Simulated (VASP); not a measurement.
# Mg (Fm-3m) in VASP: a series of runs

The runs below take Mg through single point, with PBE.

Everything below comes from runs of VASP 6.6.1. Logs are shortened: lines on timing, memory, paths and dates and some standing lists are left out, and cuts for length are marked.

**1. The cell of the first run**

The structure is cubic, space group Fm-3m (No. 225). Conventional cell: a = 4.431 Å, b = 4.431 Å, c = 4.431 Å, α = 90.00°, β = 90.00°, γ = 90.00°. Mg (site symmetry m-3m) has 12 Mg at 3.13 Å within 4.1 Å.

**2. Single point, PBE (volume scaled by 0.9405)**

Contents of INCAR:

```
SYSTEM = Mg
  PREC = Accurate
  ENCUT = 520
  EDIFF = 1E-6
  ISMEAR = -1
  SIGMA = 0.08
  LREAL = .FALSE.
  LASPH = .TRUE.
  NELM = 80
  ALGO = Normal
  ISIF = 2
  LWAVE = .FALSE.
  LCHARG = .FALSE.
  GGA = PE
  NBANDS = 7
```

Contents of KPOINTS:

```
regular mesh
0
G
  13 13 13
  0 0 0
```

Contents of POSCAR:

```
Mg
1.0
    0.0000000000      2.2154303148      2.2154303148
    2.2154303148      0.0000000000      2.2154303148
    2.2154303148      2.2154303148      0.0000000000
Mg
1
Direct
    0.0000000000      0.0000000000      0.0000000000
```

Potentials or basis: VASP PAW PBE potentials, release 64 (Mg).

The run is started by

```sh
$ cat potpaw_PBE.64/Mg/POTCAR > POTCAR
$ mpirun -np 1 vasp_std > vasp.out
```

OUTCAR:

```text
SYSTEM = Mg
   PREC = Accurate
   ENCUT = 520
   EDIFF = 1E-6
   ISMEAR = -1
   LREAL = .FALSE.
   LASPH = .TRUE.
   NELM = 80
   ISIF = 2
   GGA = PE

 ion  position               nearest neighbor table
   1  0.000  0.000  0.000-

  LATTYP: Found a face centered cubic cell.
 ALAT       =     4.4308606296

  Lattice vectors:

 A1 = (   0.0000000000,   2.2154303148,   2.2154303148)
 A2 = (   2.2154303148,   0.0000000000,   2.2154303148)
 A3 = (   2.2154303148,   2.2154303148,   0.0000000000)

Analysis of symmetry for initial positions (statically):
=====================================================================
 Subroutine PRICEL returns:
 Original cell was already a primitive cell.

 Routine SETGRP: Setting up the symmetry group for a
 face centered cubic supercell.

 Subroutine GETGRP returns: Found 48 space group operations
 (whereof 48 operations were pure point group operations)
 out of a pool of 48 trial point group operations.

The static configuration has the point symmetry O_h .

Analysis of symmetry for dynamics (positions and initial velocities):
=====================================================================
 Subroutine PRICEL returns:
 Original cell was already a primitive cell.

 Routine SETGRP: Setting up the symmetry group for a
 face centered cubic supercell.

 Subroutine GETGRP returns: Found 48 space group operations
 (whereof 48 operations were pure point group operations)
 out of a pool of 48 trial point group operations.

The dynamic configuration has the point symmetry O_h .

 Subroutine INISYM returns: Found 48 space group operations
 (whereof 48 operations are pure point group operations),
 and found     1 'primitive' translations

----------------------------------------------------------------------------------------

                                     Primitive cell

  volume of cell :      21.7472

  direct lattice vectors                    reciprocal lattice vectors
     0.000000000  2.215430315  2.215430315    -0.225689789  0.225689789  0.225689789
     2.215430315  0.000000000  2.215430315     0.225689789 -0.225689789  0.225689789
     2.215430315  2.215430315  0.000000000     0.225689789  0.225689789 -0.225689789

  length of vectors
     3.133091598  3.133091598  3.133091598     0.390906181  0.390906181  0.390906181

  position of ions in fractional coordinates (direct lattice)
     0.000000000  0.000000000  0.000000000

  ion indices of the primitive-cell ions
   primitive index   ion index
                 1           1

----------------------------------------------------------------------------------------

 KPOINTS: regular mesh

Automatic generation of k-mesh.
 Grid dimensions read from file:
 generate k-points for:   13   13   13

 Generating k-lattice:

  Cartesian coordinates                     Fractional coordinates (reciprocal lattice)
    -0.017360753  0.017360753  0.017360753     0.076923077  0.000000000  0.000000000
     0.017360753 -0.017360753  0.017360753     0.000000000  0.076923077  0.000000000
     0.017360753  0.017360753 -0.017360753     0.000000000  0.000000000  0.076923077

  Length of vectors
     0.030069706  0.030069706  0.030069706

  Shift w.r.t. Gamma in fractional coordinates (k-lattice)
     0.000000000  0.000000000  0.000000000

 Subroutine IBZKPT returns following result:
 ===========================================

 Found     84 irreducible k-points:

 Following reciprocal coordinates:
            Coordinates               Weight
  0.000000  0.000000  0.000000      1.000000
  0.076923  0.000000  0.000000      8.000000
  0.153846  0.000000  0.000000      8.000000
  0.230769  0.000000  0.000000      8.000000
  0.307692  0.000000  0.000000      8.000000
  0.384615  0.000000  0.000000      8.000000
[... 16 lines left out ...]
  0.384615  0.153846  0.000000     24.000000
  0.461538  0.153846  0.000000     24.000000
 [... further k-points ...]
   k-points           NKPTS =     84   k-points in BZ     NKDIM =     84   number of bands    NBANDS=      7
   number of dos      NEDOS =    301   number of ions     NIONS =      1
   total plane-waves  NPLWV =  13824
   dimension x,y,z NGX =    24 NGY =   24 NGZ =   24
   dimension x,y,z NGXF=    48 NGYF=   48 NGZF=   48
   ions per type =               1
   NGX,Y,Z   is equivalent  to a cutoff of  12.73, 12.73, 12.73 a.u.
   NGXF,Y,Z  is equivalent  to a cutoff of  25.47, 25.47, 25.47 a.u.
 SYSTEM =  Mg
   PREC   = accura    normal or accurate (medium, high low for compatibility)
   ISTART =      0    job   : 0-new  1-cont  2-samecut
   ICHARG =      2    charge: 1-file 2-atom 10-const
   ISPIN  =      1    spin polarized calculation?
   LNONCOLLINEAR =      F non collinear calculations
   LSORBIT =      F    spin-orbit coupling
   LASPH  =      T    aspherical Exc in radial PAW
   ENCUT  =  520.0 eV  38.22 Ry    6.18 a.u.   5.83  5.83  5.83*2*pi/ulx,y,z
   NELM   =     80;   NELMIN=  2; NELMDL= -5     # of ELM steps
   EDIFF  = 0.1E-05   stopping-criterion for ELM
   LREAL  =      F    real-space projection
   EDIFFG = 0.1E-04   stopping-criterion for IOM
   NSW    =      0    number of steps for IOM
   IBRION =     -1    ionic relax: 0-MD 1-quasi-New 2-CG
   NFREE  =      0    steps in history (QN), initial steepest desc. (CG)
   ISIF   =      2    stress and relaxation
   ISYM   =      2    0-nonsym 1-usesym 2-fastsym
   POTIM  = 0.5000    time-step for ionic-motion
   TEBEG  =    0.0;   TEEND  =   0.0 temperature during run
   PSTRESS=    0.0 pullay stress
   NELECT =       2.0000    total number of electrons
   NUPDOWN=      -1.0000    fix difference up-down
   EMIN   =  10.00;   EMAX   =-10.00  energy-range for DOS
   EFERMI =   0.00;   METHOD = LEGACY
   ISMEAR =    -1;   SIGMA  =   0.08  broadening in eV -4-tet -1-fermi 0-gaus
   EFERMI_NEDOS =   21; number of points for ismear=-14 and -15
   IALGO  =     38    algorithm
   IMIX   =      4    mixing-type and parameters
     AMIX     =   0.40;   BMIX     =  1.00
     AMIX_MAG =   1.60;   BMIX_MAG =  1.00
  volume/ion in A,a.u.               =      21.75       146.76
  Fermi-wavevector in a.u.,A,eV,Ry     =   0.738953  1.396418  7.429479  0.546051
  Thomas-Fermi vector in A             =   1.832999
   LORBIT       =      0    0 simple, 1 ext, 2 COOP (PROOUT), +10 PAW based schemes
   GGA     = PE    functional components
   LHFCALC =     F    Hartree Fock is set to
   AEXX    =    0.0000 exact exchange contribution
   IVDW    =     0    specifies the selected vdW correction
   LEPSILON=     F    determine dielectric tensor
   LRPA    =     F    only Hartree local field effects (RPA)
 non-spin polarized calculation
  energy-cutoff  :      520.00
  volume of cell :       21.75
 maximum number of plane-waves:       597
   NGX = 11   NGY = 11   NGZ = 11

 number of electron       2.0000000 magnetization

 Free energy of the ion-electron system (eV)
  ---------------------------------------------------
  ext. energy  EPLUGINS =         0.00000000
  ---------------------------------------------------
  free energy    TOTEN  =        -1.48917460 eV

  energy without entropy =       -1.48042508  energy(sigma->0) =       -1.48479984

 E-fermi :   2.8990     XC(G=0):  -8.6607

 val. band max:        2.8671851145   @ k =  -0.3077   0.3846   0.0769
 cond. band min:       2.9888329171   @ k =   0.4615   0.0769   0.0000
 fundamental gap:      0.1216478027
 Fermi energy:         2.8989778931

 k-point     1 :       0.0000    0.0000    0.0000
  band No.  band energies     occupation
      1      -4.2467      2.00000
      2      15.6100      0.00000
      3      15.6100      0.00000
      4      15.6100      0.00000
      5      17.8343      0.00000
      6      17.8343      0.00000
      7      17.8343      0.00000

 k-point     2 :       0.0769    0.0000    0.0000
  band No.  band energies     occupation
      1      -4.1103      2.00000
      2      13.7264      0.00000
      3      15.3417      0.00000
      4      15.3417      0.00000
      5      17.7127      0.00000
      6      18.3300      0.00000
      7      18.3300      0.00000

 k-point     3 :       0.1538    0.0000    0.0000
  band No.  band energies     occupation
      1      -3.7022      2.00000
      2      11.1260      0.00000
      3      14.8894      0.00000
      4      14.8894      0.00000
      5      17.3170      0.00000
      6      19.4538      0.00000
      7      19.4540      0.00000

 k-point     4 :       0.2308    0.0000    0.0000
  band No.  band energies     occupation
      1      -3.0261      2.00000
      2       8.6192      0.00000
      3      14.5379      0.00000
      4      14.5379      0.00000
      5      16.9528      0.00000
      6      18.1840      0.00000
      7      18.1840      0.00000

 k-point     5 :       0.3077    0.0000    0.0000
  band No.  band energies     occupation
      1      -2.0880      2.00000
      2       6.2892      0.00000
      3      14.3563      0.00000
      4      14.3563      0.00000
      5      16.7440      0.00000
      6      17.0548      0.00000
      7      17.0548      0.00000
[... 161 lines left out ...]
 k-point    22 :       0.3077    0.1538    0.0000
  band No.  band energies     occupation
      1      -2.2659      2.00000
      2       8.2007      0.00000
      3      12.2736      0.00000
      4      12.6738      0.00000
      5      13.8766      0.00000
      6      17.6561      0.00000
      7      20.7864      0.00000

 k-point    23 :       0.3846    0.1538    0.0000
  band No.  band energies     occupation
      1      -1.2480      2.00000
      2       5.9757      0.00000
      3      11.8121      0.00000
      4      12.1656      0.00000
      5      13.6151      0.00000
      6      19.3167      0.00000
      7      19.7550      0.00000

 k-point    24 :       0.4615    0.1538    0.0000
  band No.  band energies     occupation
      1       0.0160      2.00000
      2       3.9477      0.00000
      3      11.0072      0.00000
      4      12.2815      0.00000
      5      13.6877      0.00000
      6      18.8993      0.00000
      7      20.7007      0.00000

 [... further k-points ...]

------------------------ aborting loop because EDIFF is reached ----------------------------------------

  FORCE on cell =-STRESS in cart. coord.  units (eV):
  Direction    XX          YY          ZZ          XY          YZ          ZX
  --------------------------------------------------------------------------------------
  -------------------------------------------------------------------------------------
  Total        0.3194259      0.3194259      0.3194259     -0.0000000     -0.0000000      0.0000000
  in kB       23.5329560     23.5329560     23.5329560     -0.0000000     -0.0000000      0.0000000
  external PRESSURE =      23.5329560 kB  Pullay stress =       0.0000000 kB

 VOLUME and BASIS-vectors are now :
 -----------------------------------------------------------------------------
  energy-cutoff  :      520.00
  volume of cell :       21.75
      direct lattice vectors                 reciprocal lattice vectors
     0.000000000  2.215430315  2.215430315    -0.225689789  0.225689789  0.225689789
     2.215430315  0.000000000  2.215430315     0.225689789 -0.225689789  0.225689789
     2.215430315  2.215430315  0.000000000     0.225689789  0.225689789 -0.225689789

 POSITION                                       TOTAL-FORCE (eV/Angst)
 -----------------------------------------------------------------------------------
      0.00000      0.00000      0.00000         0.000000      0.000000     -0.000000
 -----------------------------------------------------------------------------------
    total drift:                               -0.000000      0.000000      0.000000

  FREE ENERGIE OF THE ION-ELECTRON SYSTEM (eV)
  ---------------------------------------------------
  free  energy   TOTEN  =        -1.4891746012 eV

  energy  without entropy=       -1.4804250836  energy(sigma->0) =       -1.48479984
```

It took 5.1 s on 1 thread of Intel Xeon Platinum 8375C at 2.90GHz (Ice Lake), shared host; peak memory 0.14 GiB.

Results:

```yaml
Free_energy: -1.4892 eV
Pressure: 2.4 GPa
Band_gap_on_the_k_mesh: zero (band 1 reaches 3.73 eV, above the bottom of band 2 at 1.87 eV)
```

**3. Single point, PBE (volume scaled by 0.98)**

Contents of INCAR:

```
ALGO = Normal
EDIFF = 1E-6
ENCUT = 520
GGA = PE
ISIF = 2
ISMEAR = -1
LASPH = T
LCHARG = F
LREAL = F
LWAVE = F
NBANDS = 7
NELM = 60
PREC = Accurate
SIGMA = 0.08
```

Contents of KPOINTS:

```
k-points
0
Gamma
  13 13 13
```

Contents of POSCAR:

```
Mg
1.0
    0.0000000000      2.2460212076      2.2460212076
    2.2460212076      0.0000000000      2.2460212076
    2.2460212076      2.2460212076      0.0000000000
Mg
1
Direct
    0.0000000000      0.0000000000      0.0000000000
```

Potentials or basis: VASP PAW PBE potentials, release 64 (Mg).

The run is started by

```sh
$ cat potpaw_PBE.64/Mg/POTCAR > POTCAR
$ mpirun -np 1 vasp_std > vasp.out
```

It took 5 s on 1 thread of Intel Xeon Platinum 8375C at 2.90GHz (Ice Lake), shared host; peak memory 0.14 GiB.

It converged, with:

* Free energy: -1.4976 eV
* Pressure: 0.6 GPa
* Band gap on the k mesh: zero (band 1 reaches 3.50 eV, above the bottom of band 2 at 1.65 eV)

Levels at points of the mesh, in eV from the Fermi level:
```
           k point  band 1  band 2  band 3  band 4  band 5
(0.00, 0.00, 0.00)   -6.97   12.44   12.44   12.44   14.44
```

**4. Single point, PBE (volume scaled by 1.02)**

INCAR: that of step 3 with these lines changed.

```diff
@@ -11,3 +11,3 @@
 NBANDS = 7
-NELM = 60
+NELM = 80
 PREC = Accurate
```

KPOINTS is that of step 3.

Contents of POSCAR:

```
Mg
1.0
    0.0000000000      2.2761727411      2.2761727411
    2.2761727411      0.0000000000      2.2761727411
    2.2761727411      2.2761727411      0.0000000000
Mg
1
Direct
    0.0000000000      0.0000000000      0.0000000000
```

The run is started by

```sh
$ cat potpaw_PBE.64/Mg/POTCAR > POTCAR
$ mpirun -np 1 vasp_std > vasp.out
```

Wall time 5.2 s (1 thread of Intel Xeon Platinum 8375C at 2.90GHz (Ice Lake), shared host); peak memory 0.14 GiB.

The run converged. Its results:

- Free energy: -1.4971 eV
- Pressure: -0.8 GPa
- Band gap on the k mesh: zero (band 1 reaches 3.28 eV, above the bottom of band 2 at 1.45 eV)

Levels at points of the mesh, in eV from the Fermi level:
| k point | band 1 | band 2 | band 3 | band 4 | band 5 | band 6 |
| --- | --- | --- | --- | --- | --- | --- |
| (0.00, 0.00, 0.00) | -6.81 | 12.19 | 12.19 | 12.19 | 13.98 | 13.98 |

**5. The runs side by side**

```csv
cell,gap on the mesh (eV),pressure (GPa)
"a = 3.133 Å, angles 60.0°, 1 atom",none,2.4
"a = 3.176 Å, angles 60.0°, 1 atom",none,0.6
"a = 3.219 Å, angles 60.0°, 1 atom",none,-0.8
```

Alike in all rows: task single point; level PBE; potentials or basis VASP PAW PBE potentials, release 64 (Mg); no spin polarisation; k mesh 13 × 13 × 13; cutoff (eV) 520; smearing fermi-dirac 0.08 eV.

Total energies depend on the potentials used, so only differences within one code and one set of settings carry meaning.
